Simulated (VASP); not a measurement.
Wanted: the native input for a VASP 6.6.1 run.

| Property | Result |
| --- | --- |
| Task | single point |
| Functional | PBE |
| Potentials or basis | VASP PAW PBE potentials, release 64 (B) |
| Cutoff | 520 eV |
| k mesh | 4 × 4 × 4 |
| Occupations | gaussian, width 0.1 eV |
| Spin | no spin polarisation |
| Dipole correction | no |
| Further INCAR settings | ALGO = Normal; EDIFF = 1e-06; NBANDS = 18 |

The structure of B lies in POSCAR:

```
B
1.0
    3.7816631600      0.0000000000      0.0000000000
    0.0000000000      3.7816631600      0.0000000000
    0.0000000000      0.0000000000      3.7816631600
B
6
Direct
    0.2500000000      0.5000000000      0.0000000000
    0.7500000000      0.5000000000      0.0000000000
    0.0000000000      0.2500000000      0.5000000000
    0.0000000000      0.7500000000      0.5000000000
    0.5000000000      0.0000000000      0.2500000000
    0.5000000000      0.0000000000      0.7500000000
```

The cell was generated, and may not be a known phase.

The input as run:

INCAR

```
PREC = Accurate
ENCUT = 520
EDIFF = 1E-6
ISMEAR = 0
SIGMA = 0.1
LREAL = False
LASPH = True
NELM = 100
ALGO = Normal
ISIF = 2
LWAVE = False
LCHARG = False
GGA = PE
NBANDS = 18
```

KPOINTS

```
regular mesh
0
Gamma
  4 4 4
```

Potentials or basis: VASP PAW PBE potentials, release 64 (B).

Launch:

```sh
$ cat potpaw_PBE.64/B/POTCAR > POTCAR
$ mpirun -np 1 vasp_std > vasp.out
```

Results of the run:

```json
{
 "Pressure": "-36.7 GPa",
 "Band gap on the k mesh": "zero (bands 9 and 10 overlap by 8.07 eV)"
}
```

Caveat: the k points lie up to 0.42 Å⁻¹ apart, too coarse for converged energies and pressures of a metal.

Wall time 4.6 s on 1 thread of AMD EPYC 9R45 96-Core Processor (Zen 5), on a shared host, peak memory 0.12 GiB.
